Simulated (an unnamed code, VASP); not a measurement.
## P: VASP beside the unnamed code

```
CELL_PARAMETERS angstrom
2.18686 -2.18826 0.00000
2.18686 2.18826 0.00000
0.00000 0.00000 4.82964
ATOMIC_POSITIONS crystal
P 0.25000 0.75000 0.41240
P 0.75000 0.25000 0.58760
P 0.00000 0.50000 0.00000
P 0.50000 0.00000 0.00000
```

Alike in both runs: task relaxation of cell and atoms; functional PBE; k mesh 6 × 6 × 4; occupations gaussian, width 0.1 eV; no spin polarisation.

|  | VASP | unnamed code |
| --- | --- | --- |
| version | VASP 6.6.1 | unnamed code |
| potentials or method | VASP PAW PBE potentials, release 64 (P), cutoff 600 eV | scalar-relativistic, plane waves, PAW |
| valence electrons in the cell | 20 | 20 |

The unnamed code gave:

| Quantity | Value |
| --- | --- |
| gap on the k mesh at the Fermi level, each at its own relaxed structure (eV) | none |
| relaxed volume (Å³/atom) | 15.29 |
| relaxed length of the cell vector where the two differ most in proportion (Å) | 3.426 |

Question: What did VASP give for the same quantities?

Answer: gap on the k mesh at the Fermi level, each at its own relaxed structure (eV): none; relaxed volume (Å³/atom): 15.24; relaxed length of the cell vector where the two differ most in proportion (Å): 3.421.

A gap of «none» marks a metal or a gap that the smearing closes.

Noted on VASP's run: the volume moved by over 15 %.

Run times:

|  | VASP | unnamed code |
| --- | --- | --- |
| wall time | not given | 19 s |
| run on | 1 core | 1 thread |
| processor | AMD EPYC 7R13 (Zen 3) | Arm Neoverse V1 |
| launch command | `mpirun -np 1 vasp_std > vasp.out` | `dft run input.yaml --threads 1 --pin off --max-ram 2560MiB --backend cpu --events-out ev --progress --plain --runs-dir out` |

Each time is that of a single run on a host shared with other jobs, which can slow it. The unnamed code's time covers its whole relaxation, of 10 steps. The unnamed code was a development build. These times show the scale of the cost.
